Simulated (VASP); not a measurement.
A run of VASP 6.6.1 is set up as follows.

The input INCAR:

```
SYSTEM = LaMnAl3
PREC = Accurate
ENCUT = 520
EDIFF = 1E-6
ISMEAR = -1
SIGMA = 0.0111
LREAL = .False.
LASPH = .True.
NELM = 60
ALGO = Normal
ISIF = 2
LWAVE = .False.
LCHARG = .False.
GGA = PE
NBANDS = 44
```

File KPOINTS:

```
Automatic mesh
0
Gamma
  4 4 4
  0 0 0
```

File POSCAR:

```
LaMnAl3
1.0
    3.0179170000      1.7423930000      4.8608930000
   -3.0179170000      1.7423930000      4.8608930000
    0.0000000000     -3.4847860000      4.8608930000
La Al Mn
2 6 2
Direct
    0.2500000000      0.2500000000      0.2500000000
    0.7500000000      0.7500000000      0.7500000000
    0.7052000000      0.7948000000      0.2500000000
    0.2500000000      0.7052000000      0.7948000000
    0.7948000000      0.2500000000      0.7052000000
    0.2948000000      0.2052000000      0.7500000000
    0.7500000000      0.2948000000      0.2052000000
    0.2052000000      0.7500000000      0.2948000000
    0.0000000000      0.0000000000      0.0000000000
    0.5000000000      0.5000000000      0.5000000000
```

Potentials or basis: VASP PAW PBE potentials, release 64 (La, Al, Mn_pv).

The run is started by

```sh
$ cat potpaw_PBE.64/La/POTCAR potpaw_PBE.64/Al/POTCAR potpaw_PBE.64/Mn_pv/POTCAR > POTCAR
$ mpirun -np 1 vasp_std > vasp.out
```

Problem. What does it give for the largest force?

Solution. 1.599 eV/Å.

Problem. Predict the band gap on the k mesh.

Solution. Zero (bands 33 and 34 overlap by 0.83 eV).

Forces in eV/Å, atoms in the order of the input:
```
La   0.000  0.000  0.000
La   0.000  0.000  0.000
Al   1.599  0.000  0.000
Al  -0.800  1.385  0.000
Al  -0.800 -1.385  0.000
Al  -1.599  0.000  0.000
Al   0.800 -1.385  0.000
Al   0.800  1.385  0.000
Mn   0.000  0.000  0.000
Mn   0.000  0.000  0.000
```

Caveat: spin-orbit coupling is left out, which moves the levels of the heavy elements; the run has no spin polarisation; forces of over 1 eV/Å act on the atoms, so gaps and moduli don't describe the material at rest. Spin polarisation is off, so any magnetic state and its effect on volume and gap are missing.

Cost: the PBE single point behind this (10 atoms in its input) needed 4 min of wall time on one MPI rank of Intel Xeon 8259CL. The host was shared, so the time is rough.
